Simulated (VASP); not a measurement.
Crystal: Al.

```
CELL_PARAMETERS angstrom
0.00000 2.02000 2.02000
2.02000 0.00000 2.02000
2.02000 2.02000 0.00000
ATOMIC_POSITIONS crystal
Al 0.00000 0.00000 0.00000
```

```yaml
Program: VASP 6.6.1
Task: relaxation of cell and atoms
Functional: r2SCAN
Potentials_or_basis: VASP PAW PBE potentials, release 64 (Al)
Cutoff: 600 eV
k_mesh: 20 × 20 × 20
Occupations: methfessel-paxton, width 0.1 eV
Spin: no spin polarisation
```

At the start: pressure -3.4 GPa; volume 16.48 Å³/atom.

Where does the relaxation end?

Over 3 steps the energy falls by 7.3 meV/atom and the volume is 15.83 Å³/atom (-4.0 %); space group Fm-3m (No. 225, to 0.1 Å) before and after.

The path:
```csv
step,energy change (eV),largest force (eV/Å),pressure (GPa),volume (Å³)
1,0.0000,0.0000,-3.39,16.48
2,-0.0067,0.0000,1.06,15.67
3,-0.0073,0.0000,0.04,15.83
```

Final structure:
```
Al
1.0
     0.00000    1.99300    1.99300
     1.99300    0.00000    1.99300
     1.99300    1.99300    0.00000
Al
1
Direct
  0.00000 0.00000 0.00000
```

Caveat: the PAW data sets were made with another functional, which shifts forces and pressure a little.

Time and hardware: the r2SCAN cell relaxation behind this needed 2.2 min of wall time on one MPI rank of AMD EPYC 9R45 (Zen 5). Command: `mpirun -np 1 vasp_std > vasp.out`. The host was shared with other jobs.
